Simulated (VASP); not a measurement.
PtSe2:

```xyz
3
Lattice="3.7240 0.0000 0.0000 -1.8620 3.2251 0.0000 0.0000 0.0000 5.0620" Properties=species:S:1:pos:R:3 pbc="T T T"
Pt    0.0000    0.0000    0.0000
Se    0.0000    2.1501    1.2655
Se    1.8620    1.0750    3.7965
```

| Quantity | Value |
| --- | --- |
| Program | VASP 6.6.1 |
| Task | relaxation of cell and atoms |
| Functional | PBE |
| Potentials or basis | VASP PAW PBE potentials, release 64 (Pt, Se) |
| Cutoff | 500 eV |
| k mesh | 12 × 12 × 8 |
| Occupations | gaussian, width 0.1 eV |
| Spin | no spin polarisation |

At the start: pressure 7.3 GPa; volume 20.27 Å³/atom.

Task: How do energy, volume and symmetry change on relaxing?

Result: Over 40 steps the energy falls by 36.8 meV/atom and the volume is 25.09 Å³/atom (+23.8 %); space group P-3m1 (No. 164, to 0.1 Å) before and after.

The path:
| step | energy change (eV) | largest force (eV/Å) | pressure (GPa) | volume (Å³) |
| --- | --- | --- | --- | --- |
| 1 | 0.0000 | 0.5693 | 7.30 | 60.80 |
| 2 | 0.0970 | 0.9697 | -8.11 | 69.28 |
| 3 | -0.0733 | 0.1354 | 0.00 | 63.95 |
| 4 | -0.0733 | 0.1220 | 0.13 | 63.88 |
| 5 | -0.0733 | 0.1099 | 0.26 | 63.81 |
| 6 | -0.0748 | 0.0935 | 0.24 | 64.00 |
| 7 | -0.0784 | 0.0444 | 0.18 | 64.57 |
| 8 | -0.0822 | 0.0546 | 0.14 | 65.70 |
| 9 | -0.0839 | 0.0316 | 0.03 | 65.96 |
| 10 | -0.0883 | 0.0364 | -0.28 | 66.72 |
| 11 | -0.0934 | 0.1684 | -0.82 | 68.23 |
| 12 | -0.0942 | 0.2296 | -1.05 | 68.93 |
| 13 | -0.0951 | 0.2246 | -0.94 | 69.01 |
| 14 | -0.0972 | 0.2085 | -0.64 | 69.25 |
| 15 | -0.0992 | 0.1696 | 0.01 | 69.71 |
| 16 | -0.0998 | 0.1521 | 0.07 | 69.73 |
| 17 | -0.1014 | 0.0993 | 0.26 | 69.77 |
| 18 | -0.1029 | 0.0070 | 0.65 | 69.85 |
| 19 | -0.1038 | 0.0107 | 0.35 | 70.12 |
| 20 | -0.1042 | 0.0387 | -0.11 | 70.55 |
| 21 | -0.1042 | 0.0346 | -0.04 | 70.49 |
| 22 | -0.1044 | 0.0307 | -0.04 | 70.53 |
| 23 | -0.1046 | 0.0194 | -0.01 | 70.66 |
| 24 | -0.1051 | 0.0037 | 0.05 | 70.92 |
| 25 | -0.1056 | 0.0510 | 0.16 | 71.44 |
| 26 | -0.1058 | 0.0469 | 0.13 | 71.52 |
| 27 | -0.1062 | 0.0343 | 0.03 | 71.77 |
| 28 | -0.1069 | 0.0097 | -0.15 | 72.26 |
| 29 | -0.1077 | 0.0379 | -0.49 | 73.25 |
| 30 | -0.1080 | 0.0353 | -0.45 | 73.33 |
| 31 | -0.1087 | 0.0273 | -0.34 | 73.60 |
| 32 | -0.1097 | 0.0091 | -0.10 | 74.13 |
| 33 | -0.1098 | 0.0341 | 0.42 | 75.17 |
| 34 | -0.1101 | 0.0146 | 0.18 | 74.68 |
| 35 | -0.1102 | 0.0024 | 0.11 | 74.92 |
| 36 | -0.1102 | 0.0129 | 0.04 | 75.22 |
| 37 | -0.1102 | 0.0132 | 0.01 | 75.24 |
| 38 | -0.1103 | 0.0141 | -0.06 | 75.31 |
| 39 | -0.1103 | 0.0062 | -0.02 | 75.29 |
| 40 | -0.1103 | 0.0026 | -0.01 | 75.28 |

Final structure:
```xyz
3
Lattice="3.7551 0.0000 0.0000 -1.8775 3.2520 0.0000 0.0000 0.0000 6.1648" Properties=species:S:1:pos:R:3 pbc="T T T"
Pt    3.7551    0.0000    0.0000
Se    0.0000    2.1680    1.3045
Se    1.8775    1.0840    4.8602
```

Caveat: the volume moved by over 15 % at a fixed basis, so the end points are rough; this functional lacks dispersion, which binds layers or chains, so the pressure and a relaxed spacing across them are unreliable.

Cost: the PBE cell relaxation behind this (3 atoms in its input) took 6.2 min of wall time on 8 MPI ranks of AMD EPYC 7R13 (Zen 3). Command: `mpirun -np 8 vasp_std > vasp.out`. The host was shared, so the time is rough.
